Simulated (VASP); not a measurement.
# LiGaI2 (R-3m) in VASP: notebook

Aim: see how the results for LiGaI2 move with the level of theory and the settings. Levels: r2SCAN, PBE. Tasks: single point.

All numbers are computed with VASP 6.6.1; they aren't measurements. Logs are shortened: lines on timing, memory, paths and dates and some standing lists are left out, and cuts for length are marked.

## (1) The cell of the first run

It takes space group R-3m (No. 166, trigonal). The conventional cell has a = 4.449 Å, b = 4.449 Å, c = 22.487 Å, α = 90.00°, β = 90.00°, γ = 120.00°. Li (site symmetry -3m) has 6 I at 3.06 Å within 4.0 Å. Ga (site symmetry -3m) has 6 I at 3.31 Å and 6 Ga at 4.45 Å and 6 Li at 4.54 Å within 4.6 Å. Within 4.0 Å of I (site symmetry 3m) lie 3 Li at 3.06 Å and 3 Ga at 3.31 Å.

## (2) Single point, r2SCAN

Input file POSCAR:

```
LiGaI2
1.0
    2.2245625627      1.2843517944      7.4956732986
   -2.2245625627      1.2843517944      7.4956732986
    0.0000000000     -2.5687035888      7.4956732986
Li Ga I
1 1 2
Direct
    0.5000000000      0.5000000000      0.5000000000
    0.0000000000      0.0000000000      0.0000000000
    0.7592764361      0.7592764361      0.7592764361
    0.2407235639      0.2407235639      0.2407235639
```

Input file INCAR.step1:

```
ALGO = Normal ; EDIFF = 1E-4
ENCUT = 520 ; GGA = PE
ISMEAR = 0 ; LASPH = True
LCHARG = False ; LREAL = False
LWAVE = True ; NBANDS = 23
NELM = 100 ; PREC = Accurate
SIGMA = 0.02
```

Input file INCAR.step2:

```
ALGO = Normal ; EDIFF = 1E-6
ENCUT = 520 ; ISIF = 2
ISMEAR = 0 ; ISTART = 1
LASPH = True ; LCHARG = False
LMIXTAU = True ; LREAL = False
LWAVE = False ; METAGGA = R2SCAN
NBANDS = 23 ; NELM = 100
PREC = Accurate ; SIGMA = 0.02
```

Input file KPOINTS:

```
k-points
0
Gamma
  6 6 6
```

Potentials or basis: VASP PAW PBE potentials, release 64 (Li_sv, Ga_d, I).

Started as:

```sh
cat potpaw_PBE.64/Li_sv/POTCAR potpaw_PBE.64/Ga_d/POTCAR potpaw_PBE.64/I/POTCAR > POTCAR
cp INCAR.step1 INCAR
mpirun -np 1 vasp_std > vasp.out
cp INCAR.step2 INCAR
mpirun -np 1 vasp_std > vasp.out
```

OUTCAR:

```text
EDIFF = 1E-6
   ENCUT = 520
   ISIF = 2
   ISMEAR = 0
   ISTART = 1
   LASPH = True
   LREAL = False
   METAGGA = R2SCAN
   NELM = 100
   PREC = Accurate

 ion  position               nearest neighbor table
   1  0.500  0.500  0.500-   4 3.06   3 3.06   4 3.06   4 3.06   3 3.06   3 3.06
   2  0.000  0.000  0.000-
   3  0.759  0.759  0.759-   1 3.06   1 3.06   1 3.06
   4  0.241  0.241  0.241-   1 3.06   1 3.06   1 3.06

  LATTYP: Found a trigonal (rhomboedric) cell.
 ALAT       =     7.9235949118
 COS(alpha) =     0.8423569913

  Lattice vectors:

 A1 = (   2.2245625627,   1.2843517944,   7.4956732986)
 A2 = (  -2.2245625627,   1.2843517944,   7.4956732986)
 A3 = (   0.0000000000,  -2.5687035888,   7.4956732986)

Analysis of symmetry for initial positions (statically):
=====================================================================
 Subroutine PRICEL returns:
 Original cell was already a primitive cell.

 Routine SETGRP: Setting up the symmetry group for a
 trigonal (rhombohedral) supercell.

 Subroutine GETGRP returns: Found 12 space group operations
 (whereof 12 operations were pure point group operations)
 out of a pool of 12 trial point group operations.

The static configuration has the point symmetry D_3d.

Analysis of symmetry for dynamics (positions and initial velocities):
=====================================================================
 Subroutine PRICEL returns:
 Original cell was already a primitive cell.

 Routine SETGRP: Setting up the symmetry group for a
 trigonal (rhombohedral) supercell.

 Subroutine GETGRP returns: Found 12 space group operations
 (whereof 12 operations were pure point group operations)
 out of a pool of 12 trial point group operations.

The dynamic configuration has the point symmetry D_3d.

 Subroutine INISYM returns: Found 12 space group operations
 (whereof 12 operations are pure point group operations),
 and found     1 'primitive' translations

----------------------------------------------------------------------------------------

                                     Primitive cell

  volume of cell :     128.4963

  direct lattice vectors                    reciprocal lattice vectors
     2.224562563  1.284351794  7.495673299     0.224763290  0.129767146  0.044470099
    -2.224562563  1.284351794  7.495673299    -0.224763290  0.129767146  0.044470099
     0.000000000 -2.568703589  7.495673299     0.000000000 -0.259534292  0.044470099

  length of vectors
     7.923594912  7.923594912  7.923594912     0.263316612  0.263316612  0.263316612

  position of ions in fractional coordinates (direct lattice)
     0.500000000  0.500000000  0.500000000
     0.000000000  0.000000000  0.000000000
     0.759276436  0.759276436  0.759276436
     0.240723564  0.240723564  0.240723564

  ion indices of the primitive-cell ions
   primitive index   ion index
                 1           1
                 2           2
                 3           3
                 4           4

----------------------------------------------------------------------------------------

 KPOINTS: k-points

Automatic generation of k-mesh.
 Grid dimensions read from file:
 generate k-points for:    6    6    6

 Generating k-lattice:

  Cartesian coordinates                     Fractional coordinates (reciprocal lattice)
     0.037460548  0.021627858  0.007411683     0.166666667  0.000000000  0.000000000
    -0.037460548  0.021627858  0.007411683     0.000000000  0.166666667  0.000000000
     0.000000000 -0.043255715  0.007411683     0.000000000  0.000000000  0.166666667

  Length of vectors
     0.043886102  0.043886102  0.043886102

  Shift w.r.t. Gamma in fractional coordinates (k-lattice)
     0.000000000  0.000000000  0.000000000

 Subroutine IBZKPT returns following result:
 ===========================================

 Found     32 irreducible k-points:

 Following reciprocal coordinates:
            Coordinates               Weight
  0.000000  0.000000  0.000000      1.000000
  0.166667  0.000000  0.000000      6.000000
  0.333333  0.000000  0.000000      6.000000
  0.500000  0.000000  0.000000      3.000000
  0.166667  0.166667  0.000000      6.000000
  0.333333  0.166667  0.000000     12.000000
[... 16 lines left out ...]
  0.500000  0.500000  0.166667      6.000000
 -0.333333  0.500000  0.166667     12.000000
 [... further k-points ...]
   k-points           NKPTS =     32   k-points in BZ     NKDIM =     32   number of bands    NBANDS=     23
   number of dos      NEDOS =    301   number of ions     NIONS =      4
   total plane-waves  NPLWV = 216000
   dimension x,y,z NGX =    60 NGY =   60 NGZ =   60
   dimension x,y,z NGXF=   120 NGYF=  120 NGZF=  120
   ions per type =               1   1   2
   NGX,Y,Z   is equivalent  to a cutoff of  12.59, 12.59, 12.59 a.u.
   NGXF,Y,Z  is equivalent  to a cutoff of  25.18, 25.18, 25.18 a.u.
 SYSTEM =  unknown system
   PREC   = accura    normal or accurate (medium, high low for compatibility)
   ISTART =      1    job   : 0-new  1-cont  2-samecut
   ICHARG =      0    charge: 1-file 2-atom 10-const
   ISPIN  =      1    spin polarized calculation?
   LNONCOLLINEAR =      F non collinear calculations
   LSORBIT =      F    spin-orbit coupling
   LASPH  =      T    aspherical Exc in radial PAW
   ENCUT  =  520.0 eV  38.22 Ry    6.18 a.u.  14.73 14.73 14.73*2*pi/ulx,y,z
   NELM   =    100;   NELMIN=  2; NELMDL=  0     # of ELM steps
   EDIFF  = 0.1E-05   stopping-criterion for ELM
   LREAL  =      F    real-space projection
[... 7 lines left out ...]
   TEBEG  =    0.0;   TEEND  =   0.0 temperature during run
   PSTRESS=    0.0 pullay stress
   NELECT =      30.0000    total number of electrons
   NUPDOWN=      -1.0000    fix difference up-down
   EMIN   =  10.00;   EMAX   =-10.00  energy-range for DOS
   EFERMI =   0.00;   METHOD = LEGACY
   ISMEAR =     0;   SIGMA  =   0.02  broadening in eV -4-tet -1-fermi 0-gaus
   EFERMI_NEDOS =   21; number of points for ismear=-14 and -15
   IALGO  =     38    algorithm
   IMIX   =      4    mixing-type and parameters
     AMIX     =   0.40;   BMIX     =  1.00
     AMIX_MAG =   1.60;   BMIX_MAG =  1.00
  volume/ion in A,a.u.               =      32.12       216.78
  Fermi-wavevector in a.u.,A,eV,Ry     =   1.008057  1.904951 13.825953  1.016179
  Thomas-Fermi vector in A             =   2.140900
   LORBIT       =      0    0 simple, 1 ext, 2 COOP (PROOUT), +10 PAW based schemes
   METAGGA = R2SCAN    functional components
   LHFCALC =     F    Hartree Fock is set to
   AEXX    =    0.0000 exact exchange contribution
   IVDW    =     0    specifies the selected vdW correction
   LEPSILON=     F    determine dielectric tensor
   LRPA    =     F    only Hartree local field effects (RPA)
 non-spin polarized calculation
 Gauss-broadening in eV      SIGMA  =   0.02
  energy-cutoff  :      520.00
  volume of cell :      128.50
 maximum number of plane-waves:      3490
   NGX = 29   NGY = 29   NGZ = 29

 number of electron      30.0000004 magnetization

 Free energy of the ion-electron system (eV)
  ---------------------------------------------------
  ext. energy  EPLUGINS =         0.00000000
  ---------------------------------------------------
  free energy    TOTEN  =       -66.21325571 eV

  energy without entropy =      -66.21325571  energy(sigma->0) =      -66.21325571

 E-fermi :   2.7265     XC(G=0):  -8.6088

 val. band max:        2.5759799083   @ k =   0.5000   0.5000   0.5000
 cond. band min:       4.9423424919   @ k =   0.5000   0.5000   0.0000
 fundamental gap:      2.3663625836
 Fermi energy:         2.7265014534

 k-point     1 :       0.0000    0.0000    0.0000
  band No.  band energies     occupation
      1     -45.4839      2.00000
      2     -12.1572      2.00000
      3     -12.1572      2.00000
      4     -12.1505      2.00000
      5     -12.1495      2.00000
      6     -12.1495      2.00000
[... 15 lines left out ...]
     22       9.8292      0.00000
     23       9.8292      0.00000

 k-point     2 :       0.1667    0.0000    0.0000
  band No.  band energies     occupation
      1     -45.4839      2.00000
      2     -12.1618      2.00000
      3     -12.1560      2.00000
      4     -12.1508      2.00000
      5     -12.1493      2.00000
      6     -12.1492      2.00000
[... 15 lines left out ...]
     22       9.4361      0.00000
     23       9.5856      0.00000

 k-point     3 :       0.3333    0.0000    0.0000
  band No.  band energies     occupation
      1     -45.4838      2.00000
      2     -12.1720      2.00000
      3     -12.1547      2.00000
      4     -12.1522      2.00000
      5     -12.1476      2.00000
      6     -12.1470      2.00000
[... 15 lines left out ...]
     22       9.5141      0.00000
     23      10.0263      0.00000

 k-point     4 :       0.5000    0.0000    0.0000
  band No.  band energies     occupation
      1     -45.4838      2.00000
      2     -12.1771      2.00000
      3     -12.1545      2.00000
      4     -12.1528      2.00000
      5     -12.1464      2.00000
      6     -12.1458      2.00000
[... 15 lines left out ...]
     22       9.7485      0.00000
     23      10.3139      0.00000

 k-point     5 :       0.1667    0.1667    0.0000
  band No.  band energies     occupation
      1     -45.4839      2.00000
      2     -12.1617      2.00000
      3     -12.1560      2.00000
      4     -12.1508      2.00000
      5     -12.1493      2.00000
      6     -12.1492      2.00000
[... 434 lines left out ...]
 k-point    22 :      -0.1667    0.3333    0.1667
  band No.  band energies     occupation
      1     -45.4838      2.00000
      2     -12.1729      2.00000
      3     -12.1583      2.00000
      4     -12.1515      2.00000
      5     -12.1477      2.00000
      6     -12.1459      2.00000
[... 15 lines left out ...]
     22      10.3846      0.00000
     23      10.9284      0.00000

 k-point    23 :       0.5000    0.5000    0.1667
  band No.  band energies     occupation
      1     -45.4838      2.00000
      2     -12.1720      2.00000
      3     -12.1547      2.00000
      4     -12.1522      2.00000
      5     -12.1476      2.00000
      6     -12.1470      2.00000
[... 15 lines left out ...]
     22      10.1998      0.00000
     23      10.2283      0.00000

 k-point    24 :      -0.3333    0.5000    0.1667
  band No.  band energies     occupation
      1     -45.4838      2.00000
      2     -12.1731      2.00000
      3     -12.1582      2.00000
      4     -12.1515      2.00000
      5     -12.1477      2.00000
      6     -12.1459      2.00000
[... 15 lines left out ...]
     22       9.9423      0.00000
     23      10.5944      0.00000

 [... further k-points ...]

------------------------ aborting loop because EDIFF is reached ----------------------------------------

  FORCE on cell =-STRESS in cart. coord.  units (eV):
  Direction    XX          YY          ZZ          XY          YZ          ZX
  --------------------------------------------------------------------------------------
  -------------------------------------------------------------------------------------
  Total       -0.2981337     -0.2981337     -0.2098636      0.0000000     -0.0000000      0.0000000
  in kB       -3.7173304     -3.7173304     -2.6167195      0.0000000     -0.0000000      0.0000000
  external PRESSURE =      -3.3504601 kB  Pullay stress =       0.0000000 kB

 VOLUME and BASIS-vectors are now :
 -----------------------------------------------------------------------------
  energy-cutoff  :      520.00
  volume of cell :      128.50
      direct lattice vectors                 reciprocal lattice vectors
     2.224562563  1.284351794  7.495673299     0.224763290  0.129767146  0.044470099
    -2.224562563  1.284351794  7.495673299    -0.224763290  0.129767146  0.044470099
     0.000000000 -2.568703589  7.495673299     0.000000000 -0.259534292  0.044470099

 POSITION                                       TOTAL-FORCE (eV/Angst)
 -----------------------------------------------------------------------------------
      0.00000      0.00000     11.24351         0.000000     -0.000000      0.000000
      0.00000      0.00000      0.00000         0.000000      0.000000      0.000000
      0.00000      0.00000     17.07386         0.000000     -0.000000     -0.030494
      0.00000      0.00000      5.41316         0.000000     -0.000000      0.030494
 -----------------------------------------------------------------------------------
    total drift:                                0.000000      0.000000     -0.000000

  FREE ENERGIE OF THE ION-ELECTRON SYSTEM (eV)
  ---------------------------------------------------
  free  energy   TOTEN  =       -66.2132557057 eV

  energy  without entropy=      -66.2132557057  energy(sigma->0) =      -66.21325571
```

It took 31 min on 1 thread of Oxide Virtual Turin-like, shared host; peak memory 0.56 GiB.

What came out:

```yaml
Free_energy: -66.2133 eV
Largest_force: 0.030 eV/Å
Band_gap_on_the_k_mesh: 2.37 eV (least direct gap 2.77 eV)
```

Forces in eV/Å, atoms in the order of the input:
```
Li   0.000  0.000  0.000
Ga   0.000  0.000  0.000
I    0.000  0.000 -0.030
I    0.000  0.000  0.030
```

Caveat: the cutoff is under 1.25 times the usual one of these potentials, so pressure, stress and relaxed cells hold a basis-set (Pulay) error; the PAW data sets were made with another functional, which shifts forces and pressure a little; spin-orbit coupling is left out, which moves the levels of the heavy elements.

## (3) Single point, PBE

Input file INCAR:

```
SYSTEM = LiGaI2
PREC = Accurate ; ENCUT = 520
EDIFF = 1E-6 ; ISMEAR = 0
SIGMA = 0.1 ; LREAL = .FALSE.
LASPH = .TRUE. ; NELM = 80
ALGO = Normal ; ISIF = 2
LWAVE = .FALSE. ; LCHARG = .TRUE.
GGA = PE ; LELF = .TRUE.
LVHAR = .TRUE. ; NBANDS = 40
```

Input file KPOINTS:

```
regular mesh
0
G
  4 2 4
  0 0 0
```

Input file POSCAR:

```
LiGaI2
1.0
   -4.4491251254      0.0000000000      0.0000000000
    0.0000000000      7.7061107665      0.0000000000
    2.2245625627     -1.2843517944     -7.4956732986
Li Ga I
2 2 4
Direct
    0.2500000000      0.7500000000      0.5000000000
    0.7500000000      0.2500000000      0.5000000000
    0.5000000000      0.5000000000      0.0000000000
    0.0000000000      0.0000000000      0.0000000000
    0.8610853458      0.6203617819      0.7221706916
    0.3610853458      0.1203617819      0.7221706916
    0.6389146542      0.8796382181      0.2778293084
    0.1389146542      0.3796382181      0.2778293084
```

Potentials or basis: VASP PAW PBE potentials, release 64 (Li_sv, Ga_d, I).

Started as:

```sh
cat potpaw_PBE.64/Li_sv/POTCAR potpaw_PBE.64/Ga_d/POTCAR potpaw_PBE.64/I/POTCAR > POTCAR
mpirun -np 1 vasp_std > vasp.out
```

OUTCAR:

```text
SYSTEM = LiGaI2
   PREC = Accurate
   ENCUT = 520
   EDIFF = 1E-6
   ISMEAR = 0
   LREAL = .FALSE.
   LASPH = .TRUE.
   NELM = 80
   ISIF = 2
   GGA = PE

 ion  position               nearest neighbor table
   1  0.250  0.750  0.500-   6 3.06   8 3.06   5 3.06   7 3.06   5 3.06   7 3.06
   2  0.750  0.250  0.500-   5 3.06   7 3.06   6 3.06   6 3.06   8 3.06   8 3.06
   3  0.500  0.500  0.000-
   4  0.000  0.000  0.000-
   5  0.861  0.620  0.722-   2 3.06   1 3.06   1 3.06
   6  0.361  0.120  0.722-   1 3.06   2 3.06   2 3.06
   7  0.639  0.880  0.278-   2 3.06   1 3.06   1 3.06
   8  0.139  0.380  0.278-   1 3.06   2 3.06   2 3.06

  LATTYP: Found a base centered monoclinic cell.
 ALAT       =    15.2098228433
 B/A-ratio  =     0.2925165645
 C/A-ratio  =     0.5066535518
 COS(beta)  =    -0.1688845173

  Lattice vectors:

 A1 = (   2.2245625627,  -1.2843517944,  -7.4956732986)
 A2 = (  -2.2245625627,  -1.2843517944,  -7.4956732986)
[... 195 lines left out ...]
 cond. band min:       4.8044643189   @ k =   0.0000   0.0000   0.5000
 fundamental gap:      2.0623672595
 Fermi energy:         3.2499601012

 k-point     1 :       0.0000    0.0000    0.0000
  band No.  band energies     occupation
      1     -43.7520      2.00000
      2     -43.7519      2.00000
      3     -11.5293      2.00000
      4     -11.5131      2.00000
      5     -11.5131      2.00000
      6     -11.5098      2.00000
[... 591 lines left out ...]
     39       8.4231      0.00000
     40       8.4261      0.00000

------------------------ aborting loop because EDIFF is reached ----------------------------------------

  FORCE on cell =-STRESS in cart. coord.  units (eV):
  Direction    XX          YY          ZZ          XY          YZ          ZX
  --------------------------------------------------------------------------------------
  -------------------------------------------------------------------------------------
  Total        0.0718734     -0.0282124     -0.0365569      0.0000000     -0.0024968      0.0000000
  in kB        0.4480825     -0.1758857     -0.2279081      0.0000000     -0.0155659      0.0000000
  external PRESSURE =       0.0147629 kB  Pullay stress =       0.0000000 kB

 VOLUME and BASIS-vectors are now :
 -----------------------------------------------------------------------------
  energy-cutoff  :      520.00
  volume of cell :      256.99
      direct lattice vectors                 reciprocal lattice vectors
    -4.449125125  0.000000000  0.000000000    -0.224763290  0.000000000 -0.066705148
     0.000000000  7.706110767  0.000000000     0.000000000  0.129767146 -0.022235049
     2.224562563 -1.284351794 -7.495673299     0.000000000  0.000000000 -0.133410297

 POSITION                                       TOTAL-FORCE (eV/Angst)
 -----------------------------------------------------------------------------------
      0.00000      5.13741     -3.74784         0.000000      0.000000      0.000000
     -2.22456      1.28435     -3.74784         0.000000      0.000000      0.000000
     -2.22456      3.85306      0.00000        -0.000000      0.000000      0.000000
      0.00000      0.00000      0.00000        -0.000000      0.000000      0.000000
     -2.22456      3.85306     -5.41316         0.000000     -0.001855     -0.000740
      0.00000     -0.00000     -5.41316         0.000000     -0.001855     -0.000740
     -2.22456      6.42176     -2.08252        -0.000000      0.001855      0.000740
      0.00000      2.56870     -2.08252        -0.000000      0.001855      0.000740
 -----------------------------------------------------------------------------------
    total drift:                               -0.000000      0.000000     -0.000000

  FREE ENERGIE OF THE ION-ELECTRON SYSTEM (eV)
  ---------------------------------------------------
  free  energy   TOTEN  =       -21.8149657932 eV

  energy  without entropy=      -21.8149657932  energy(sigma->0) =      -21.81496579
```

Wall time 3.6 min (1 thread of Oxide Virtual Turin-like, shared host); peak memory 0.37 GiB.

What came out:

- Free energy: -21.8150 eV
- Band gap on the k mesh: 2.06 eV

Levels at points of the mesh, in eV from the valence-band top:
```csv
k point,band 26,band 27,band 28,band 29,band 30,band 31,band 32,band 33,band 34,band 35
"(0.00, 0.00, 0.00)",-1.50,-1.45,-1.35,-1.35,-1.03,2.57,2.61,3.36,3.46,3.46
"(0.50, 0.00, 0.00)",-2.35,-1.86,-1.86,-0.88,-0.88,2.88,2.88,2.98,2.98,3.68
"(0.00, 0.50, 0.00)",-1.65,-1.63,-1.63,-0.61,-0.61,2.84,2.84,3.20,3.20,3.77
"(0.50, 0.50, 0.00)",-1.92,-1.89,-1.56,-1.50,-1.03,2.06,2.61,3.25,3.27,3.36
"(0.00, 0.00, 0.50)",-1.53,-1.50,-1.33,-1.33,0.00,2.06,2.35,3.25,3.27,3.69
"(0.00, 0.50, 0.50)",-2.03,-1.37,-1.37,-0.78,-0.78,2.74,2.74,3.53,3.53,3.56
```

Caveat: the cutoff is under 1.25 times the usual one of these potentials, so pressure, stress and relaxed cells hold a basis-set (Pulay) error; spin-orbit coupling is left out, which moves the levels of the heavy elements.
